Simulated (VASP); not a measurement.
# Te: electric field gradients with PBE

Te:

```xyz
1
Lattice="0.0000 2.3682 2.3682 2.3682 0.0000 2.3682 2.3682 2.3682 0.0000" Properties=species:S:1:pos:R:3 pbc="T T T"
Te    0.0000    0.0000    0.0000
```

This isn't the form of Te at room conditions, which is trigonal, of chains.

- Program: VASP 6.6.1
- Task: electric field gradients
- Functional: PBE
- Potentials or basis: VASP PAW PBE potentials, release 64 (Te)
- Cutoff: 520 eV
- k mesh: 14 × 14 × 14
- Occupations: fermi-dirac, width 0.05 eV
- Spin: no spin polarisation
- Dipole correction: no
- Further INCAR settings: ALGO = Normal; EDIFF = 1e-08; NBANDS = 9

* Pressure: 3.6 GPa
* Band gap on the k mesh: zero (bands 3 and 4 overlap by 5.66 eV)
* Largest electric field gradient by atom: zero within the noise of the run

Levels at points of the mesh, in eV from the Fermi level:
| k point | band 1 | band 2 | band 3 | band 4 | band 5 | band 6 | band 7 |
| --- | --- | --- | --- | --- | --- | --- | --- |
| (0.00, 0.00, 0.00) | -14.38 | 3.39 | 3.39 | 3.39 | 9.63 | 9.63 | 9.63 |
| (0.50, 0.00, 0.00) | -11.18 | -6.50 | 1.94 | 1.94 | 7.21 | 8.81 | 8.81 |
| (0.50, 0.50, 0.00) | -9.87 | -5.71 | -0.85 | -0.85 | 3.70 | 4.28 | 18.70 |

It took 53 s on 1 thread of Intel Xeon 8259CL (shared host), peak memory 0.17 GiB.

Caveat: the cell stands under pressure; spin-orbit coupling is left out, which moves the levels of the heavy elements.
